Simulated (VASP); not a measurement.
Write the native input for VASP 6.6.1 that does the following.

| Item | Value |
| --- | --- |
| Task | relaxation of the atoms |
| Functional | LDA |
| Potentials or basis | VASP PAW LDA potentials, release 64 (C, H) |
| Cutoff | 520 eV |
| k mesh | 1 × 1 × 1 |
| Occupations | gaussian, width 0.005 eV |
| Spin | no spin polarisation |
| Dipole correction | no |
| Further INCAR settings | ALGO = Normal; EDIFF = 1e-07; NELMDL = -8; IBRION = 2; EDIFFG = -0.03; NSW = 100 |

The structure of C2H2 lies in POSCAR:

```
HC
1.0
   12.7048579379      0.0000000000      0.0000000000
    0.0000000000     13.2048579379      0.0000000000
    0.0000000000      0.0000000000     13.7048579379
C H
2 2
Direct
    0.4715188700      0.5224566100      0.4725301800
    0.5348723500      0.4877187200      0.5289157200
    0.4153004000      0.5532027000      0.4224472300
    0.5909782500      0.4569033000      0.5790675300
```

The input as run:

INCAR

```
ALGO = Normal
EDIFF = 1E-7
EDIFFG = -0.03
ENCUT = 520
GGA_COMPAT = False
IBRION = 2
ISIF = 2
ISMEAR = 0
LASPH = True
LCHARG = False
LREAL = False
LWAVE = False
NELM = 120
NELMDL = -8
NELMIN = 4
NSW = 100
PREC = Accurate
SIGMA = 0.005
```

KPOINTS

```
k-points
0
Gamma
  1 1 1
```

Potentials or basis: VASP PAW LDA potentials, release 64 (C, H).

Launch:

```bash
$ cat potpaw_LDA.64/C/POTCAR potpaw_LDA.64/H/POTCAR > POTCAR
$ mpirun -np 1 vasp_gam > vasp.out
```

Results of the run:

```yaml
Energy_gained_by_relaxing: 0.5 meV/atom
Ionic_steps: 3
Largest_force_after_relaxing: 0.026 eV/Å
Gap_between_the_frontier_levels: 6.78 eV
```

Run time: 2.6 min on 1 thread of AMD EPYC 7R13 Processor (Zen 3), with other jobs on the host, peak memory 1.2 GiB.
